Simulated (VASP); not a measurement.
Write the native input for VASP 6.6.1 that does the following.

```yaml
Task: single point
Functional: PBE
Potentials_or_basis: VASP PAW PBE potentials, release 64 (Cd, Sn_d, Te)
Cutoff: 520 eV
k_mesh: 6 × 6 × 6
Occupations: gaussian, width 0.1 eV
Spin: no spin polarisation
Dipole_correction: no
Further_INCAR_settings: ALGO = Normal; EDIFF = 1e-06; NBANDS = 38
```

The structure of CdSn2Te3 lies in POSCAR:

```
CdSn2Te3
1.0
    3.6818642853      2.1257253363      4.0497251102
   -3.6818642853      2.1257253363      4.0497251102
    0.0000000000     -4.2514506725      4.0497251103
Cd Sn Te
1 2 3
Direct
    0.5000000000      0.5000000000      0.5000000000
    0.8355348099      0.8355348099      0.8355348099
    0.1644651901      0.1644651901      0.1644651901
    0.0000000000      0.3363273862      0.6636726138
    0.3363273862      0.6636726138      0.0000000000
    0.6636726138      0.0000000000      0.3363273862
```

These files were run (other wordings do the same):

INCAR

```
ALGO = Normal
EDIFF = 1E-6
ENCUT = 520
GGA = PE
ISIF = 2
ISMEAR = 0
LASPH = T
LCHARG = T
LELF = T
LREAL = F
LVHAR = T
LWAVE = F
NBANDS = 38
NELM = 100
PREC = Accurate
SIGMA = 0.1
```

KPOINTS

```
k-points
0
Gamma
  6 6 6
```

Potentials or basis: VASP PAW PBE potentials, release 64 (Cd, Sn_d, Te).

Run with:

```sh
$ cat potpaw_PBE.64/Cd/POTCAR potpaw_PBE.64/Sn_d/POTCAR potpaw_PBE.64/Te/POTCAR > POTCAR
$ mpirun -np 1 vasp_std > vasp.out
```

It gave:

- Pressure: 0.0 GPa
- Band gap on the k mesh: zero (bands 29 and 30 overlap by 1.41 eV)

Caveat: spin-orbit coupling is left out, which moves the levels of the heavy elements.

It took 3 min on 1 thread of Intel(R) Xeon(R) Platinum 8488C (Sapphire Rapids), with other jobs on the host, peak memory 0.44 GiB.
